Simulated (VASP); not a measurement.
# SiBr5 (R32) in VASP: single point with PBE

Aim: the single point of SiBr5 with PBE.

All numbers are computed with VASP 6.6.1; they aren't measurements. Logs are shortened: lines on timing, memory, paths and dates and some standing lists are left out, and cuts for length are marked.

### Step 1. The cell of the first run

Symmetry: R32, No. 155, trigonal system. The conventional cell has a = 5.568 Å, b = 5.568 Å, c = 18.752 Å, α = 90.00°, β = 90.00°, γ = 120.00°. Si (site symmetry 32) has 12 Br at 3.23 to 3.52 Å within 4.2 Å. Within 4.1 Å of Br (site symmetry 2) lie 10 Br at 2.79 to 4.03 Å and 2 Si at 3.52 Å. Br (site symmetry 3) has 3 Si at 3.23 Å and 12 Br at 3.27 to 4.03 Å within 4.2 Å.

The cell was generated, and may not be a known phase.

### Step 2. Single point, PBE

Contents of INCAR:

```
SYSTEM = SiBr5
PREC = Accurate ; ENCUT = 500
EDIFF = 1E-6 ; ISMEAR = 0
SIGMA = 0.2 ; LREAL = .False.
LASPH = .True. ; NELM = 120
ALGO = Normal ; ISIF = 2
LWAVE = .False. ; LCHARG = .True.
GGA = PE ; LELF = .True.
LVHAR = .True. ; NBANDS = 28
GGA_COMPAT = .False.
```

Contents of KPOINTS:

```
regular mesh
0
Gamma
  3 3 3
  0 0 0
```

Contents of POSCAR:

```
SiBr5
1.0
    2.7838455649      1.6072539863      6.2505989223
   -2.7838455649      1.6072539863      6.2505989223
    0.0000000000     -3.2145079726      6.2505989223
Si Br
1 5
Direct
    0.5000000000      0.5000000000      0.5000000000
    0.5168670547      0.0000000000      0.4831329453
    0.1501217811      0.1501217811      0.1501217811
    0.4831329453      0.5168670547      0.0000000000
    0.0000000000      0.4831329453      0.5168670547
    0.8498782189      0.8498782189      0.8498782189
```

Potentials or basis: VASP PAW PBE potentials, release 64 (Si, Br).

Started as:

```console
$ cat potpaw_PBE.64/Si/POTCAR potpaw_PBE.64/Br/POTCAR > POTCAR
$ mpirun -np 1 vasp_std > vasp.out
```

OUTCAR:

```text
SYSTEM = SiBr5
   PREC = Accurate
   ENCUT = 500
   EDIFF = 1E-6
   ISMEAR = 0
   LREAL = .False.
   LASPH = .True.
   NELM = 120
   ISIF = 2
   GGA = PE

 ion  position               nearest neighbor table
   1  0.500  0.500  0.500-
   2  0.517  0.000  0.483-   5 2.79   5 2.79   4 2.79   4 2.79
   3  0.150  0.150  0.150-
   4  0.483  0.517  0.000-   5 2.79   2 2.79   2 2.79   5 2.79
   5  0.000  0.483  0.517-   2 2.79   2 2.79   4 2.79   4 2.79
   6  0.850  0.850  0.850-

  LATTYP: Found a trigonal (rhomboedric) cell.
 ALAT       =     7.0287302120
 COS(alpha) =     0.6862624319

  Lattice vectors:

 A1 = (   2.7838455649,   1.6072539863,   6.2505989223)
 A2 = (  -2.7838455649,   1.6072539863,   6.2505989223)
 A3 = (   0.0000000000,  -3.2145079726,   6.2505989223)

Analysis of symmetry for initial positions (statically):
=====================================================================
 Subroutine PRICEL returns:
 Original cell was already a primitive cell.

 Routine SETGRP: Setting up the symmetry group for a
 trigonal (rhombohedral) supercell.

 Subroutine GETGRP returns: Found  6 space group operations
 (whereof  6 operations were pure point group operations)
 out of a pool of 12 trial point group operations.

The static configuration has the point symmetry D_3 .

Analysis of symmetry for dynamics (positions and initial velocities):
=====================================================================
 Subroutine PRICEL returns:
 Original cell was already a primitive cell.

 Routine SETGRP: Setting up the symmetry group for a
 trigonal (rhombohedral) supercell.

 Subroutine GETGRP returns: Found  6 space group operations
 (whereof  6 operations were pure point group operations)
 out of a pool of 12 trial point group operations.

The dynamic configuration has the point symmetry D_3 .

 Subroutine INISYM returns: Found  6 space group operations
 (whereof  6 operations are pure point group operations),
 and found     1 'primitive' translations

----------------------------------------------------------------------------------------

                                     Primitive cell

  volume of cell :     167.8041

  direct lattice vectors                    reciprocal lattice vectors
     2.783845565  1.607253986  6.250598922     0.179607664  0.103696533  0.053328223
    -2.783845565  1.607253986  6.250598922    -0.179607664  0.103696533  0.053328223
     0.000000000 -3.214507973  6.250598922     0.000000000 -0.207393067  0.053328223

  length of vectors
     7.028730212  7.028730212  7.028730212     0.214139636  0.214139636  0.214139636

  position of ions in fractional coordinates (direct lattice)
     0.500000000  0.500000000  0.500000000
     0.516867055  0.000000000  0.483132945
     0.150121781  0.150121781  0.150121781
     0.483132945  0.516867055  0.000000000
     0.000000000  0.483132945  0.516867055
     0.849878219  0.849878219  0.849878219

  ion indices of the primitive-cell ions
   primitive index   ion index
                 1           1
                 2           2
                 3           3
                 4           4
                 5           5
                 6           6

----------------------------------------------------------------------------------------

 KPOINTS: regular mesh

Automatic generation of k-mesh.
 Grid dimensions read from file:
 generate k-points for:    3    3    3

 Generating k-lattice:

  Cartesian coordinates                     Fractional coordinates (reciprocal lattice)
     0.059869221  0.034565511  0.017776074     0.333333333  0.000000000  0.000000000
    -0.059869221  0.034565511  0.017776074     0.000000000  0.333333333  0.000000000
     0.000000000 -0.069131022  0.017776074     0.000000000  0.000000000  0.333333333

  Length of vectors
     0.071379879  0.071379879  0.071379879

  Shift w.r.t. Gamma in fractional coordinates (k-lattice)
     0.000000000  0.000000000  0.000000000

 Subroutine IBZKPT returns following result:
 ===========================================

 Found      6 irreducible k-points:

 Following reciprocal coordinates:
            Coordinates               Weight
  0.000000  0.000000  0.000000      1.000000
  0.333333  0.000000  0.000000      6.000000
  0.333333  0.333333  0.000000      6.000000
 -0.333333  0.333333  0.000000      6.000000
  0.333333  0.333333  0.333333      2.000000
 -0.333333  0.333333  0.333333      6.000000
   k-points           NKPTS =      6   k-points in BZ     NKDIM =      6   number of bands    NBANDS=     28
   number of dos      NEDOS =    301   number of ions     NIONS =      6
   total plane-waves  NPLWV = 157464
   dimension x,y,z NGX =    54 NGY =   54 NGZ =   54
   dimension x,y,z NGXF=   108 NGYF=  108 NGZF=  108
   ions per type =               1   5
   NGX,Y,Z   is equivalent  to a cutoff of  12.77, 12.77, 12.77 a.u.
   NGXF,Y,Z  is equivalent  to a cutoff of  25.54, 25.54, 25.54 a.u.
 SYSTEM =  SiBr5
   PREC   = accura    normal or accurate (medium, high low for compatibility)
   ISTART =      0    job   : 0-new  1-cont  2-samecut
   ICHARG =      2    charge: 1-file 2-atom 10-const
   ISPIN  =      1    spin polarized calculation?
   LNONCOLLINEAR =      F non collinear calculations
   LSORBIT =      F    spin-orbit coupling
   LASPH  =      T    aspherical Exc in radial PAW
   ENCUT  =  500.0 eV  36.75 Ry    6.06 a.u.  12.81 12.81 12.81*2*pi/ulx,y,z
   NELM   =    120;   NELMIN=  2; NELMDL= -5     # of ELM steps
   EDIFF  = 0.1E-05   stopping-criterion for ELM
   LREAL  =      F    real-space projection
   EDIFFG = 0.1E-04   stopping-criterion for IOM
   NSW    =      0    number of steps for IOM
   IBRION =     -1    ionic relax: 0-MD 1-quasi-New 2-CG
   NFREE  =      0    steps in history (QN), initial steepest desc. (CG)
   ISIF   =      2    stress and relaxation
   ISYM   =      2    0-nonsym 1-usesym 2-fastsym
   POTIM  = 0.5000    time-step for ionic-motion
   TEBEG  =    0.0;   TEEND  =   0.0 temperature during run
   PSTRESS=    0.0 pullay stress
   NELECT =      39.0000    total number of electrons
   NUPDOWN=      -1.0000    fix difference up-down
   EMIN   =  10.00;   EMAX   =-10.00  energy-range for DOS
   EFERMI =   0.00;   METHOD = LEGACY
   ISMEAR =     0;   SIGMA  =   0.20  broadening in eV -4-tet -1-fermi 0-gaus
   EFERMI_NEDOS =   21; number of points for ismear=-14 and -15
   IALGO  =     38    algorithm
   IMIX   =      4    mixing-type and parameters
     AMIX     =   0.40;   BMIX     =  1.00
     AMIX_MAG =   1.60;   BMIX_MAG =  1.00
  volume/ion in A,a.u.               =      27.97       188.73
  Fermi-wavevector in a.u.,A,eV,Ry     =   1.006535  1.902075 13.784234  1.013113
  Thomas-Fermi vector in A             =   2.139283
   LORBIT       =      0    0 simple, 1 ext, 2 COOP (PROOUT), +10 PAW based schemes
   GGA     = PE    functional components
   LHFCALC =     F    Hartree Fock is set to
   AEXX    =    0.0000 exact exchange contribution
   IVDW    =     0    specifies the selected vdW correction
   LEPSILON=     F    determine dielectric tensor
   LRPA    =     F    only Hartree local field effects (RPA)
 non-spin polarized calculation
 Gauss-broadening in eV      SIGMA  =   0.20
  energy-cutoff  :      500.00
  volume of cell :      167.80
 maximum number of plane-waves:      4273
 NGX is ok and might be reduce to    54
   NGX = 25   NGY = 25   NGZ = 25

 number of electron      39.0000001 magnetization

 Free energy of the ion-electron system (eV)
  ---------------------------------------------------
  ext. energy  EPLUGINS =         0.00000000
  ---------------------------------------------------
  free energy    TOTEN  =       -11.35259475 eV

  energy without entropy =      -11.27694764  energy(sigma->0) =      -11.31477120

 E-fermi :   1.5486     XC(G=0):  -8.8027

 val. band max:        1.3929994597   @ k =  -0.3333   0.3333   0.3333
 cond. band min:       1.6718050386   @ k =  -0.3333   0.3333   0.0000
 fundamental gap:      0.2788055789
 Fermi energy:         1.5486283605

 k-point     1 :       0.0000    0.0000    0.0000
  band No.  band energies     occupation
      1     -14.5181      2.00000
      2     -12.3615      2.00000
      3     -11.9589      2.00000
      4     -11.9589      2.00000
      5     -11.3847      2.00000
      6      -5.0443      2.00000
[... 20 lines left out ...]
     27       8.8426      0.00000
     28       8.8426      0.00000

 k-point     2 :       0.3333    0.0000    0.0000
  band No.  band energies     occupation
      1     -14.1148      2.00000
      2     -12.7356      2.00000
      3     -12.1585      2.00000
      4     -11.9983      2.00000
      5     -11.6053      2.00000
      6      -5.0519      2.00000
[... 20 lines left out ...]
     27       8.8425      0.00000
     28       9.5902      0.00000

 k-point     3 :       0.3333    0.3333    0.0000
  band No.  band energies     occupation
      1     -14.1105      2.00000
      2     -12.7244      2.00000
      3     -12.1738      2.00000
      4     -12.0007      2.00000
      5     -11.6117      2.00000
      6      -5.1698      2.00000
[... 20 lines left out ...]
     27       9.6935      0.00000
     28       9.8187      0.00000

 k-point     4 :      -0.3333    0.3333    0.0000
  band No.  band energies     occupation
      1     -13.4872      2.00000
      2     -13.4840      2.00000
      3     -12.0950      2.00000
      4     -11.8962      2.00000
      5     -11.8486      2.00000
      6      -5.3797      2.00000
[... 20 lines left out ...]
     27       9.6903      0.00000
     28       9.9143      0.00000

 k-point     5 :       0.3333    0.3333    0.3333
  band No.  band energies     occupation
      1     -14.5030      2.00000
      2     -12.3931      2.00000
      3     -11.9597      2.00000
      4     -11.9594      2.00000
      5     -11.3850      2.00000
      6      -5.2813      2.00000
[... 20 lines left out ...]
     27       9.2730      0.00000
     28       9.5241      0.00000

 k-point     6 :      -0.3333    0.3333    0.3333
  band No.  band energies     occupation
      1     -14.1017      2.00000
      2     -12.7340      2.00000
      3     -12.1825      2.00000
      4     -12.0012      2.00000
      5     -11.6083      2.00000
      6      -5.2134      2.00000
[... 20 lines left out ...]
     27       9.4572      0.00000
     28      10.3116      0.00000

------------------------ aborting loop because EDIFF is reached ----------------------------------------

  FORCE on cell =-STRESS in cart. coord.  units (eV):
  Direction    XX          YY          ZZ          XY          YZ          ZX
  --------------------------------------------------------------------------------------
  -------------------------------------------------------------------------------------
  Total        0.7996681      0.7996681      0.0428176      0.0000000      0.0000000     -0.0000000
  in kB        7.6351546      7.6351546      0.4088184      0.0000000      0.0000000     -0.0000000
  external PRESSURE =       5.2263758 kB  Pullay stress =       0.0000000 kB

 VOLUME and BASIS-vectors are now :
 -----------------------------------------------------------------------------
  energy-cutoff  :      500.00
  volume of cell :      167.80
      direct lattice vectors                 reciprocal lattice vectors
     2.783845565  1.607253986  6.250598922     0.179607664  0.103696533  0.053328223
    -2.783845565  1.607253986  6.250598922    -0.179607664  0.103696533  0.053328223
     0.000000000 -3.214507973  6.250598922     0.000000000 -0.207393067  0.053328223

 POSITION                                       TOTAL-FORCE (eV/Angst)
 -----------------------------------------------------------------------------------
      0.00000      0.00000      9.37590        -0.000000     -0.000000      0.000000
      1.43888     -0.72230      6.25060        -0.015515     -0.026873      0.000000
      0.00000      0.00000      2.81505        -0.000000     -0.000000     -0.043275
     -0.09391      1.60725      6.25060         0.031030     -0.000000      0.000000
     -1.34497     -0.88496      6.25060        -0.015515      0.026873      0.000000
      0.00000      0.00000     15.93674        -0.000000      0.000000      0.043275
 -----------------------------------------------------------------------------------
    total drift:                               -0.000000      0.000000     -0.000000

  FREE ENERGIE OF THE ION-ELECTRON SYSTEM (eV)
  ---------------------------------------------------
  free  energy   TOTEN  =       -11.3525947546 eV

  energy  without entropy=      -11.2769476395  energy(sigma->0) =      -11.31477120
```

Run time: 72 s. Hardware: 1 thread of Intel Xeon (Emerald Rapids), shared host; peak memory 0.37 GiB.

What came out:

| Property | Result |
| --- | --- |
| Free energy | -11.3526 eV |
| Pressure | 0.5 GPa |
| Largest force | 0.043 eV/Å |
| Band gap on the k mesh | zero (an odd number of electrons rules out a gap without spin polarisation) |

Forces on the atoms (eV/Å):
```
Si   0.000  0.000  0.000
Br  -0.016 -0.027  0.000
Br   0.000  0.000 -0.043
Br   0.031  0.000  0.000
Br  -0.016  0.027  0.000
Br   0.000  0.000  0.043
```

Stress tensor (GPa, compression positive):
```
0.76 0.00 0.00
0.00 0.76 0.00
0.00 0.00 0.04
```

Levels at points of the mesh, in eV from the Fermi level:
```
           k point  band 15  band 16  band 17  band 18  band 19  band 20  band 21  band 22  band 23  band 24
(0.00, 0.00, 0.00)    -0.82    -0.75    -0.72    -0.72     1.23     2.07     2.11     2.11     3.07     3.07
```

Caveat: the k points lie up to 0.45 Å⁻¹ apart, too coarse for converged energies and pressures of a metal; an odd number of electrons without spin polarisation forces a metal; a magnetic or distorted state may lie lower.

The gap in the log of VASP goes by the Fermi energy; the results here count the filled bands.